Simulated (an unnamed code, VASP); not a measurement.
**TiC in VASP and in the unnamed code**

```
Ti C
1.0
     0.00000    2.16400    2.16400
     2.16400    0.00000    2.16400
     2.16400    2.16400    0.00000
Ti C
1 1
Direct
  0.95957 0.95957 0.04043
  0.50000 0.50000 0.50000
```

Change from the starting cell: all Ti atoms moved +0.175 Å, as atom 1 towards its neighbour atom 2 (C) at 2.164 Å.

Alike in both runs: task single point; functional PBEsol; k mesh 18 × 18 × 18; occupations gaussian, width 0.15 eV; no spin polarisation.

|  | VASP | unnamed code |
| --- | --- | --- |
| version | VASP 6.6.1 | unnamed code |
| potentials or method | VASP PAW PBE potentials, release 64 (Ti_sv, C) | scalar-relativistic, plane waves, PAW |
| plane-wave cutoff (eV) | 520 | 420 |
| valence electrons in the cell | 16 | 16 |

```csv
,VASP,unnamed code,unnamed code less VASP
gap on the k mesh at the Fermi level (eV),none,none,-
pressure (GPa),-2.2,-2.4,-0.23
"traceless stress, the component that is largest in VASP (GPa)",6.26,6.21,-0.050
rms of the force components (eV/Å),0.967,0.963,-0.0040
```

VASP's potentials were made for PBE, not for PBEsol. Atom by atom the forces differ by 0.004 eV/Å (rms over components). A gap of «none» marks a metal or a gap that the smearing closes. The functional is the same, so the differences come from potentials, cutoffs and numerics.

Cost of the runs:

|  | VASP | unnamed code |
| --- | --- | --- |
| wall time | not given | 34 s |
| run on | 1 core | 1 thread |
| processor | AMD EPYC 7R13 (Zen 3) | Intel Xeon at 2.5 GHz (Skylake/Cascade Lake) |
| launch command | `mpirun -np 1 vasp_std > vasp.out` | `dft run input.yaml --threads 1 --pin off --max-ram 2560MiB --backend cpu --events-out ev --progress --plain --runs-dir out` |

Each run was timed once on a shared host, so it is rough. A time includes anything else that the run computed. The unnamed code was a development build. These times show the scale of the cost.
